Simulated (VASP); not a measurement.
Runs of VASP 6.6.1 on Ti. The structure is that of space group Im-3m (No. 229), or close to it. The cells are those of the table. This isn't the form of Ti at room conditions, which is hcp.

| fixed moment (μB) | cell | pressure (GPa) | moment (μB) |
| --- | --- | --- | --- |
| 0.7 | a = 2.902 Å, angles 109.5°, 1 atom | -7.0 | 0.70 |
| 0.2 | a = 2.941 Å, angles 109.5°, 1 atom | (b) | 0.20 |
| 0.2 | a = 2.861 Å, angles 109.5°, 1 atom | -4.4 | 0.20 |
| 0.1 | a = 2.819 Å, angles 109.5°, 1 atom | -0.2 | 0.10 |
| 0.2 | a = 2.732 Å, angles 109.5°, 1 atom | (a) | 0.20 |

Alike in all rows: task single point; level PBE; potentials or basis VASP PAW PBE potentials, release 64 (Ti_sv); spin collinear; k mesh 22 × 22 × 22; cutoff (eV) 520; smearing gaussian 0.15 eV.

Problem. Estimate the missing entries.

Solution. (a) 11.5; (b) -10.7.

Caveats: the total moment is fixed, so each spin has its own Fermi level and the state may be an excited one; the cell stands under tension (at least some runs); the cell stands under pressure (at least some runs).

Timing: 5 timed runs behind this (PBE single point) took 72 to 94 s of wall time each (median 84 s), on one MPI rank of AMD EPYC 9R45 (Zen 5) or Intel Xeon 6975P-C (Granite Rapids). Launch command: `mpirun -np 1 vasp_std > vasp.out`. The hosts were shared with other jobs.
